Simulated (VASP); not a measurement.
# Ga3HN3 in VASP: single point with PBE

Aim: the single point of Ga3HN3 with PBE.

Program: VASP 6.6.1. These are calculated values, not measurements. Logs are shortened: lines on timing, memory, paths and dates and some standing lists are left out, and cuts for length are marked.

### Step 1. The cell of the first run

The cell holds a slab with vacuum, 7 atoms: a = 3.217 Å, b = 3.217 Å, c = 21.220 Å, α = 90.00°, β = 90.00°, γ = 90.00°.

### Step 2. Single point, PBE, collinear spin

The input, INCAR:

```
SYSTEM = Ga3HN3
PREC = Accurate
ENCUT = 520
EDIFF = 1E-6
ISMEAR = 0
SIGMA = 0.05
LREAL = .FALSE.
LASPH = .TRUE.
NELM = 200
ALGO = Normal
ISIF = 2
LWAVE = .FALSE.
LCHARG = .TRUE.
ISPIN = 2
MAGMOM = 0 0 0 0 0 0 1
LORBIT = 11
LDIPOL = .TRUE.
IDIPOL = 3
DIPOL = 0.5 0.5 0.352
GGA = PE
LELF = .TRUE.
LVHAR = .TRUE.
LVACPOTAV = .TRUE.
NBANDS = 40
GGA_COMPAT = .FALSE.
NELMDL = -8
```

The input, KPOINTS:

```
Automatic mesh
0
G
  8 8 1
  0 0 0
```

The input, POSCAR:

```
Ga3HN3
1.0
    3.2165072845      0.0000000000      0.0000000000
    0.0000000000      3.2165072845      0.0000000000
    0.0000000000      0.0000000000     21.2198073008
N Ga H
3 3 1
Direct
    0.0000000000      0.5000000000      0.1885031256
    0.5000000000      0.0000000000      0.2956866679
    0.0000000000      0.5000000000      0.4029970648
    0.5000000000      0.5000000000      0.2420948967
    0.0000000000      0.0000000000      0.3470972837
    0.5000000000      0.5000000000      0.4580535140
    0.5000000000      0.5000000000      0.5309951654
```

Potentials or basis: VASP PAW PBE potentials, release 64 (N, Ga_d, H).

Run with:

```sh
> cat potpaw_PBE.64/N/POTCAR potpaw_PBE.64/Ga_d/POTCAR potpaw_PBE.64/H/POTCAR > POTCAR
> mpirun -np 1 vasp_std > vasp.out
```

OUTCAR:

```text
SYSTEM = Ga3HN3
   PREC = Accurate
   ENCUT = 520
   EDIFF = 1E-6
   ISMEAR = 0
   LREAL = .FALSE.
   LASPH = .TRUE.
   NELM = 200
   ISIF = 2
   ISPIN = 2
   LORBIT = 11
   GGA = PE
   NELMDL = -8

 ion  position               nearest neighbor table
   1  0.000  0.500  0.189-   4 1.97   4 1.97
   2  0.500  0.000  0.296-   5 1.94   5 1.94   4 1.97   4 1.97
   3  0.000  0.500  0.403-   6 1.99   6 1.99   5 2.00   5 2.00
   4  0.500  0.500  0.242-   1 1.97   1 1.97   2 1.97   2 1.97
   5  0.000  0.000  0.347-   2 1.94   2 1.94   3 2.00   3 2.00
   6  0.500  0.500  0.458-   7 1.55   3 1.99   3 1.99
   7  0.500  0.500  0.531-   6 1.55

  LATTYP: Found a simple tetragonal cell.
 ALAT       =     3.2165072845
 C/A-ratio  =     6.5971581669

  Lattice vectors:

 A1 = (   3.2165072845,   0.0000000000,   0.0000000000)
 A2 = (   0.0000000000,   3.2165072845,   0.0000000000)
 A3 = (   0.0000000000,   0.0000000000,  21.2198073008)

Analysis of symmetry for initial positions (statically):
=====================================================================
 Subroutine PRICEL returns:
 Original cell was already a primitive cell.

 Routine SETGRP: Setting up the symmetry group for a
 simple tetragonal supercell.

 Subroutine GETGRP returns: Found  4 space group operations
 (whereof  4 operations were pure point group operations)
 out of a pool of 16 trial point group operations.

The static configuration has the point symmetry C_2v.

Analysis of symmetry for dynamics (positions and initial velocities):
=====================================================================
 Subroutine PRICEL returns:
 Original cell was already a primitive cell.

 Routine SETGRP: Setting up the symmetry group for a
 simple tetragonal supercell.

 Subroutine GETGRP returns: Found  4 space group operations
 (whereof  4 operations were pure point group operations)
 out of a pool of 16 trial point group operations.

The dynamic configuration has the point symmetry C_2v.

Analysis of structural, dynamic, and magnetic symmetry:
=====================================================================
 Subroutine PRICEL returns:
 Original cell was already a primitive cell.

 Routine SETGRP: Setting up the symmetry group for a
 simple tetragonal supercell.

 Subroutine GETGRP returns: Found  4 space group operations
 (whereof  4 operations were pure point group operations)
[... 154 lines left out ...]

 dipolmoment           0.000000      0.000000     -0.234367 electrons x Angstroem

 Free energy of the ion-electron system (eV)
  ---------------------------------------------------
  ext. energy  EPLUGINS =         0.00000000
  ---------------------------------------------------
  free energy    TOTEN  =       -34.84707770 eV

  energy without entropy =      -34.84208610  energy(sigma->0) =      -34.84458190

 E-fermi :  -2.1193     XC(G=0):  -4.7585

 val. band max:       -2.1210235110   @ k =   0.3750   0.2500   0.0000
 cond. band min:      -2.1085143494   @ k =   0.2500   0.2500   0.0000
 fundamental gap:      0.0125091616
 Fermi energy:        -2.1193054899

 spin component 1

 k-point     1 :       0.0000    0.0000    0.0000
  band No.  band energies     occupation
      1     -18.8336      1.00000
      2     -18.0630      1.00000
      3     -17.4826      1.00000
      4     -17.3897      1.00000
      5     -17.3840      1.00000
      6     -17.3655      1.00000
[... 997 lines left out ...]
     38       6.6798      0.00000
     39       7.1852      0.00000

 [... further k-points ...]

 spin component 2

 k-point     1 :       0.0000    0.0000    0.0000
  band No.  band energies     occupation
      1     -18.8344      1.00000
      2     -18.0811      1.00000
      3     -17.4813      1.00000
      4     -17.3886      1.00000
      5     -17.3830      1.00000
      6     -17.3653      1.00000
[... 997 lines left out ...]
     38       6.6895      0.00000
     39       7.1920      0.00000

 [... further k-points ...]

 [bands above 39 left out]

------------------------ aborting loop because EDIFF is reached ----------------------------------------

  FORCE on cell =-STRESS in cart. coord.  units (eV):
  Direction    XX          YY          ZZ          XY          YZ          ZX
  --------------------------------------------------------------------------------------
  -------------------------------------------------------------------------------------
  Total       -1.4020987     -0.2585993     -1.9696275      0.0000000      0.0000000      0.0000000
  in kB      -10.2324272     -1.8872409    -14.3742161      0.0000000      0.0000000      0.0000000
  external PRESSURE =      -8.8312947 kB  Pullay stress =       0.0000000 kB

 VOLUME and BASIS-vectors are now :
 -----------------------------------------------------------------------------
  energy-cutoff  :      520.00
  volume of cell :      219.54
      direct lattice vectors                 reciprocal lattice vectors
     3.216507285  0.000000000  0.000000000     0.310896234  0.000000000  0.000000000
     0.000000000  3.216507285  0.000000000     0.000000000  0.310896234  0.000000000
     0.000000000  0.000000000 21.219807301     0.000000000  0.000000000  0.047125781

 POSITION                                       TOTAL-FORCE (eV/Angst)
 -----------------------------------------------------------------------------------
      0.00000      1.60825      4.00000         0.000000      0.000000      1.533082
      1.60825      0.00000      6.27441         0.000000      0.000000      1.061698
      0.00000      1.60825      8.55152         0.000000      0.000000      1.229329
      1.60825      1.60825      5.13721         0.000000      0.000000     -2.392299
      0.00000      0.00000      7.36534         0.000000      0.000000     -0.406836
      1.60825      1.60825      9.71981         0.000000      0.000000     -1.026130
      1.60825      1.60825     11.26762         0.000000      0.000000      0.001156
 -----------------------------------------------------------------------------------
    total drift:                                0.000000      0.000000      0.000290

  FREE ENERGIE OF THE ION-ELECTRON SYSTEM (eV)
  ---------------------------------------------------
  free  energy   TOTEN  =       -34.8470776964 eV

  energy  without entropy=      -34.8420860964  energy(sigma->0) =      -34.84458190

 vacuum level on the upper side and lower side of the slab         2.041         6.140

 total charge

# of ion       s       p       d       tot
------------------------------------------
    1        1.315   2.149   0.000   3.464
    2        1.240   2.483   0.000   3.723
    3        1.239   2.442   0.000   3.681
    4        0.796   0.866  10.145  11.806
    5        0.796   0.847  10.159  11.802
    6        0.866   0.813  10.038  11.717
    7        0.521   0.011   0.000   0.532
--------------------------------------------------
tot          6.773   9.611  30.341  46.725

 magnetization (x)

# of ion       s       p       d       tot
------------------------------------------
    1       -0.005  -0.043   0.000  -0.048
    2       -0.000  -0.018   0.000  -0.018
    3        0.001   0.001   0.000   0.002
    4       -0.002  -0.003  -0.007  -0.012
    5        0.000  -0.000  -0.000   0.000
    6        0.001   0.003   0.000   0.003
    7        0.000   0.000   0.000   0.000
--------------------------------------------------
tot         -0.005  -0.062  -0.007  -0.073
```

OSZICAR:

```text
N       E                     dE             d eps       ncg     rms          rms(c)
DAV:   1     0.535539613664E+03    0.53554E+03   -0.25733E+04  4496   0.167E+03
DAV:   2     0.538449005090E+02   -0.48169E+03   -0.45421E+03  4688   0.511E+02
DAV:   3    -0.330603178699E+02   -0.86905E+02   -0.85352E+02  4832   0.160E+02
[... 38 lines left out ...]
DAV:  42    -0.348470578835E+02   -0.18730E-04   -0.22634E-06  4208   0.699E-03    0.850E-03
DAV:  43    -0.348470616178E+02   -0.37343E-05   -0.19657E-06  3664   0.969E-03    0.521E-03
DAV:  44    -0.348470686707E+02   -0.70528E-05   -0.48389E-06  3896   0.160E-02    0.241E-03
DAV:  45    -0.348470771636E+02   -0.84930E-05   -0.84521E-07  3304   0.544E-03    0.233E-03
DAV:  46    -0.348470776964E+02   -0.53275E-06   -0.30605E-07  3568   0.368E-03
   1 F= -.34847078E+02 E0= -.34844582E+02  d E =-.499160E-02  mag=    -0.0806
```

stdout:

```text
POSCAR found type information on POSCAR N GaH
 POSCAR found :  3 types and       7 ions
 scaLAPACK will be used
 LDA part: xc-table for (Slater+PW92), standard interpolation
 POSCAR, INCAR and KPOINTS ok, starting setup
 FFT: planning ... GRIDC
 FFT: planning ... GRID_SOFT
 FFT: planning ... GRID
 WAVECAR not read
 entering main loop
 -----------------------------------------------------------------------------
|                                                                             |
|           W    W    AA    RRRRR   N    N  II  N    N   GGGG   !!!           |
|           W    W   A  A   R    R  NN   N  II  NN   N  G    G  !!!           |
|           W    W  A    A  R    R  N N  N  II  N N  N  G       !!!           |
|           W WW W  AAAAAA  RRRRR   N  N N  II  N  N N  G  GGG   !            |
|           WW  WW  A    A  R   R   N   NN  II  N   NN  G    G                |
|           W    W  A    A  R    R  N    N  II  N    N   GGGG   !!!           |
|                                                                             |
|     Did not find any points to average over, which means that no vacuum     |
|     field-free region was found. Please increase the size of  your cell     |
|     in the dimension of the dipole correction to obtain accurate            |
|     workfunction values.                                                    |
|                                                                             |
 -----------------------------------------------------------------------------
```

Wall time 21 min (1 thread of Oxide Virtual Turin-like, shared host); peak memory 0.53 GiB.

Results:

- Free energy: -34.8471 eV
- Largest force: 2.392 eV/Å
- Net moment: -0.08 μB per cell
- Site moments: N -0.05, -0.02, +0.00; Ga -0.01, +0.00 (each value once); H +0.00 μB
- Valence electrons inside the program's atomic spheres: N 3.46, 3.72, 3.68; Ga 11.81, 11.80, 11.72; H 0.53

Forces in eV/Å, atoms in the order of the input:
```
N    0.000  0.000  1.533
N    0.000  0.000  1.062
N    0.000  0.000  1.229
Ga   0.000  0.000 -2.392
Ga   0.000  0.000 -0.407
Ga   0.000  0.000 -1.026
H    0.000  0.000  0.001
```
